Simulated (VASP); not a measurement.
# H4C in VASP: single point with PBE+D3(BJ)

Aim: the single point of H4C with PBE+D3(BJ).

Everything below comes from runs of VASP 6.6.1. Logs are shortened: lines on timing, memory, paths and dates and some standing lists are left out, and cuts for length are marked.

### 1 The cell of the first run

The cell holds a molecule in a box, 5 atoms: a = 15.000 Å, b = 15.500 Å, c = 16.000 Å, α = 90.00°, β = 90.00°, γ = 90.00°.

### 2 Single point, PBE+D3(BJ)

INCAR

```
SYSTEM = H4C
  PREC = Accurate
  ENCUT = 520
  EDIFF = 1E-6
  ISMEAR = 0
  SIGMA = 0.005
  LREAL = .False.
  LASPH = .True.
  NELM = 120
  ALGO = Normal
  ISIF = 2
  LWAVE = .False.
  LCHARG = .True.
  GGA = PE
  IVDW = 12
  LELF = .True.
  LVHAR = .True.
  ISYM = 0
  NBANDS = 12
  GGA_COMPAT = .False.
  NELMDL = -8
```

KPOINTS

```
Automatic mesh
0
Gamma
  1 1 1
  0 0 0
```

POSCAR

```
H4C
1.0
   15.0000000000      0.0000000000      0.0000000000
    0.0000000000     15.5000000000      0.0000000000
    0.0000000000      0.0000000000     16.0000000000
H C
4 1
Direct
    0.5002240312      0.5009267952      0.4315301459
    0.4310841781      0.4991192193      0.5226051405
    0.5348798932      0.4423049950      0.5222086006
    0.5338122456      0.5576588363      0.5236728332
    0.4999996519      0.4999901541      0.4999832799
```

Potentials or basis: VASP PAW PBE potentials, release 64 (H, C).

Run with:

```
cat potpaw_PBE.64/H/POTCAR potpaw_PBE.64/C/POTCAR > POTCAR
mpirun -np 1 vasp_gam > vasp.out
```

OUTCAR:

```text
SYSTEM = H4C
   PREC = Accurate
   ENCUT = 520
   EDIFF = 1E-6
   ISMEAR = 0
   LREAL = .False.
   LASPH = .True.
   NELM = 120
   ISIF = 2
   GGA = PE
   IVDW = 12
   ISYM = 0
   NELMDL = -8
 IVDW          = 12

 ion  position               nearest neighbor table
   1  0.500  0.501  0.432-   5 1.10
   2  0.431  0.499  0.523-   5 1.10
   3  0.535  0.442  0.522-   5 1.10
   4  0.534  0.558  0.524-   5 1.10
   5  0.500  0.500  0.500-   3 1.10   2 1.10   1 1.10   4 1.10

IMPORTANT INFORMATION: All symmetrisations will be switched off!
NOSYMM: (Re-)initialisation of all symmetry stuff for point group C_1.

----------------------------------------------------------------------------------------

                                     Primitive cell

  volume of cell :    3720.0000

  direct lattice vectors                    reciprocal lattice vectors
    15.000000000  0.000000000  0.000000000     0.066666667  0.000000000  0.000000000
     0.000000000 15.500000000  0.000000000     0.000000000  0.064516129  0.000000000
     0.000000000  0.000000000 16.000000000     0.000000000  0.000000000  0.062500000

  length of vectors
    15.000000000 15.500000000 16.000000000     0.066666667  0.064516129  0.062500000

  position of ions in fractional coordinates (direct lattice)
     0.500224031  0.500926795  0.431530146
     0.431084178  0.499119219  0.522605140
     0.534879893  0.442304995  0.522208601
     0.533812246  0.557658836  0.523672833
     0.499999652  0.499990154  0.499983280

  ion indices of the primitive-cell ions
   primitive index   ion index
                 1           1
                 2           2
                 3           3
                 4           4
                 5           5

----------------------------------------------------------------------------------------

 KPOINTS: Automatic mesh

Automatic generation of k-mesh.
 Grid dimensions read from file:
 generate k-points for:    1    1    1

 Generating k-lattice:

  Cartesian coordinates                     Fractional coordinates (reciprocal lattice)
     0.066666667  0.000000000  0.000000000     1.000000000  0.000000000  0.000000000
     0.000000000  0.064516129  0.000000000     0.000000000  1.000000000  0.000000000
     0.000000000  0.000000000  0.062500000     0.000000000  0.000000000  1.000000000

  Length of vectors
     0.066666667  0.064516129  0.062500000

  Shift w.r.t. Gamma in fractional coordinates (k-lattice)
     0.000000000  0.000000000  0.000000000

 Subroutine IBZKPT returns following result:
 ===========================================

 Found      1 irreducible k-points:

 Following reciprocal coordinates:
            Coordinates               Weight
  0.000000  0.000000  0.000000      1.000000
   k-points           NKPTS =      1   k-points in BZ     NKDIM =      1   number of bands    NBANDS=     12
   number of dos      NEDOS =    301   number of ions     NIONS =      5
   total plane-waves  NPLWV = ******
   dimension x,y,z NGX =   112 NGY =  120 NGZ =  120
   dimension x,y,z NGXF=   224 NGYF=  240 NGZF=  240
   ions per type =               4   1
   NGX,Y,Z   is equivalent  to a cutoff of  12.41, 12.87, 12.47 a.u.
   NGXF,Y,Z  is equivalent  to a cutoff of  24.83, 25.74, 24.94 a.u.
 SYSTEM =  H4C
   PREC   = accura    normal or accurate (medium, high low for compatibility)
   ISTART =      0    job   : 0-new  1-cont  2-samecut
   ICHARG =      2    charge: 1-file 2-atom 10-const
   ISPIN  =      1    spin polarized calculation?
   LNONCOLLINEAR =      F non collinear calculations
   LSORBIT =      F    spin-orbit coupling
   LASPH  =      T    aspherical Exc in radial PAW
   ENCUT  =  520.0 eV  38.22 Ry    6.18 a.u.  27.89 28.82 29.75*2*pi/ulx,y,z
   NELM   =    120;   NELMIN=  2; NELMDL= -8     # of ELM steps
   EDIFF  = 0.1E-05   stopping-criterion for ELM
   LREAL  =      F    real-space projection
   EDIFFG = 0.1E-04   stopping-criterion for IOM
   NSW    =      0    number of steps for IOM
   IBRION =     -1    ionic relax: 0-MD 1-quasi-New 2-CG
   NFREE  =      0    steps in history (QN), initial steepest desc. (CG)
   ISIF   =      2    stress and relaxation
   ISYM   =      0    0-nonsym 1-usesym 2-fastsym
   POTIM  = 0.5000    time-step for ionic-motion
   TEBEG  =    0.0;   TEEND  =   0.0 temperature during run
   PSTRESS=    0.0 pullay stress
   NELECT =       8.0000    total number of electrons
   NUPDOWN=      -1.0000    fix difference up-down
   EMIN   =  10.00;   EMAX   =-10.00  energy-range for DOS
   EFERMI =   0.00;   METHOD = LEGACY
   ISMEAR =     0;   SIGMA  =   0.01  broadening in eV -4-tet -1-fermi 0-gaus
   EFERMI_NEDOS =   21; number of points for ismear=-14 and -15
   IALGO  =     38    algorithm
   IMIX   =      4    mixing-type and parameters
     AMIX     =   0.40;   BMIX     =  1.00
     AMIX_MAG =   1.60;   BMIX_MAG =  1.00
  volume/ion in A,a.u.               =     744.00      5020.76
  Fermi-wavevector in a.u.,A,eV,Ry     =   0.211312  0.399321  0.607537  0.044653
  Thomas-Fermi vector in A             =   0.980203
   LORBIT       =      0    0 simple, 1 ext, 2 COOP (PROOUT), +10 PAW based schemes
   GGA     = PE    functional components
   LHFCALC =     F    Hartree Fock is set to
   AEXX    =    0.0000 exact exchange contribution
   IVDW    =    12    specifies the selected vdW correction
   LEPSILON=     F    determine dielectric tensor
   LRPA    =     F    only Hartree local field effects (RPA)
 non-spin polarized calculation
 Gauss-broadening in eV      SIGMA  =   0.01
  energy-cutoff  :      520.00
  volume of cell :     3720.00
 maximum number of plane-waves:     50071
 NGX is ok and might be reduce to   112

 number of electron       8.0000002 magnetization

 Free energy of the ion-electron system (eV)
  ---------------------------------------------------
  ext. energy  EPLUGINS =         0.00000000
  ---------------------------------------------------
  free energy    TOTEN  =       -24.04158200 eV

  energy without entropy =      -24.04158200  energy(sigma->0) =      -24.04158200

 E-fermi :  -9.3418     XC(G=0):  -0.2066

 val. band max:       -9.3827498163   @ k =   0.0000   0.0000   0.0000
 cond. band min:      -0.4155882856   @ k =   0.0000   0.0000   0.0000
 fundamental gap:      8.9671615308
 Fermi energy:        -9.3417595001

 k-point     1 :       0.0000    0.0000    0.0000
  band No.  band energies     occupation
      1     -16.9823      2.00000
      2      -9.3878      2.00000
      3      -9.3854      2.00000
      4      -9.3827      2.00000
      5      -0.4156      0.00000
      6       0.2143      0.00000
      7       0.4339      0.00000
      8       0.4627      0.00000
      9       0.4941      0.00000
     10       0.5753      0.00000
     11       0.6283      0.00000
     12       1.0025      0.00000

------------------------ aborting loop because EDIFF is reached ----------------------------------------

 Edisp (eV)   -0.03225

 E8    (eV) :    -0.0080

  FORCE on cell =-STRESS in cart. coord.  units (eV):
  Direction    XX          YY          ZZ          XY          YZ          ZX
  --------------------------------------------------------------------------------------
  -------------------------------------------------------------------------------------
  Total      -0.03763    -0.03482    -0.04172     0.00050    -0.00125    -0.00179
  in kB      -0.01621    -0.01500    -0.01797     0.00021    -0.00054    -0.00077
  external pressure =       -0.02 kB  Pullay stress =        0.00 kB

 VOLUME and BASIS-vectors are now :
 -----------------------------------------------------------------------------
  energy-cutoff  :      520.00
  volume of cell :     3720.00
      direct lattice vectors                 reciprocal lattice vectors
    15.000000000  0.000000000  0.000000000     0.066666667  0.000000000  0.000000000
     0.000000000 15.500000000  0.000000000     0.000000000  0.064516129  0.000000000
     0.000000000  0.000000000 16.000000000     0.000000000  0.000000000  0.062500000

 POSITION                                       TOTAL-FORCE (eV/Angst)
 -----------------------------------------------------------------------------------
      7.50336      7.76437      6.90448         0.001428     -0.000241     -0.016936
      6.46626      7.73635      8.36168        -0.017691     -0.002251      0.005086
      8.02320      6.85573      8.35534         0.008020     -0.018306      0.003924
      8.00718      8.64371      8.37877         0.008336      0.015342      0.002743
      7.49999      7.74985      7.99973        -0.000092      0.005457      0.005183
 -----------------------------------------------------------------------------------
    total drift:                               -0.000125     -0.000130     -0.000047

  FREE ENERGIE OF THE ION-ELECTRON SYSTEM (eV)
  ---------------------------------------------------
  free  energy   TOTEN  =       -24.0738345396 eV

  energy  without entropy=      -24.0738345396  energy(sigma->0) =      -24.07383454
```

Run time: 11 min. Hardware: 1 thread of Intel Xeon 8481C, shared host; peak memory 2.1 GiB.

What came out:

* Free energy: -24.0738 eV
* Largest force: 0.020 eV/Å
* Gap between the frontier levels: 8.97 eV
* Dispersion energy per atom: -0.006 eV

Forces on the atoms (eV/Å):
```
H    0.001  0.000 -0.017
H   -0.018 -0.002  0.005
H    0.008 -0.018  0.004
H    0.008  0.015  0.003
C    0.000  0.005  0.005
```
